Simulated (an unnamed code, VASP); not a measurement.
**One calculation of Br, two programs**

```
Br
1.0
     4.63075    0.00000    0.00000
    -2.31538    4.01035    0.00000
     0.00000    0.00000    7.43170
Br
3
Cartesian
  0.3940 0.0000 2.4772
  -0.1970 0.3412 4.9545
  2.1184 3.6692 0.0000
```

Alike in both runs: task relaxation of cell and atoms; functional PBE; k mesh 12 × 12 × 6; occupations gaussian, width 0.1 eV; no spin polarisation.

```csv
,VASP,unnamed code
version,VASP 6.6.1,unnamed code
potentials or method,"VASP PAW PBE potentials, release 64 (Br)","scalar-relativistic, plane waves, PAW"
plane-wave cutoff (eV),600,420
valence electrons in the cell,21,21
```

|  | VASP | unnamed code | unnamed code less VASP |
| --- | --- | --- | --- |
| gap on the k mesh at the Fermi level, each at its own relaxed structure (eV) | none | none | - |
| relaxed volume (Å³/atom) | 47.93 | 48.18 | +0.247 |
| relaxed length of the cell vector where the two differ most in proportion (Å) | 4.743 | 4.754 | +0.0116 |

A gap of «none» marks a metal or a gap that the smearing closes.
